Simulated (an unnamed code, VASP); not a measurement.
# CO in VASP and in the unnamed code

```
CELL_PARAMETERS angstrom
5.63645 0.00000 0.00000
0.00000 5.63645 0.00000
0.00000 0.00000 5.63645
ATOMIC_POSITIONS crystal
C 0.96230 0.96230 0.96230
C 0.53770 0.03770 0.46230
C 0.46230 0.53770 0.03770
C 0.03770 0.46230 0.53770
O 0.07852 0.07852 0.07852
O 0.42148 0.92148 0.57852
O 0.57852 0.42148 0.92148
O 0.92148 0.57852 0.42148
```

Alike in both runs: functional PBE; dispersion D3(BJ); k mesh 4 × 4 × 4; no spin polarisation.

The unnamed code relaxed the structure, and its values are those at the end. VASP's run is a single point on that final structure, the one shown.

|  | VASP | unnamed code |
| --- | --- | --- |
| version | VASP 6.6.1 | unnamed code |
| potentials or method | VASP PAW PBE potentials, release 64 (C_h, O_h) | scalar-relativistic, plane waves, PAW |
| plane-wave cutoff (eV) | 1340 | 600 |
| occupations | gaussian, width 0.01 eV | fixed |
| valence electrons in the cell | 40 | 40 |

The unnamed code gave:

```
gap on the k mesh at the Fermi level (eV) : 6.01
least direct gap on the mesh (eV)         : 6.01
pressure (GPa)                            : 0.0
rms of the force components (eV/Å)        : 0.001
```

Estimate VASP's values.

gap on the k mesh at the Fermi level (eV): 6.02; least direct gap on the mesh (eV): 6.02; pressure (GPa): -0.1; rms of the force components (eV/Å): 0.024.

Run times:

|  | VASP | unnamed code |
| --- | --- | --- |
| wall time | not given | 12 s |
| run on | 1 core | 8 threads |
| processor | AMD EPYC 9R45 (Zen 5) | Intel Xeon |
| launch command | `mpirun -np 1 vasp_std > vasp.out` | `dft run input.yaml --threads 8 --pin off --max-ram 16384MiB --backend cpu --events-out ev --progress --plain --runs-dir out` |

Each time is that of a single run on a shared host, so it is rough. The unnamed code's time covers its whole relaxation, of 8 steps. The unnamed code was a development build.
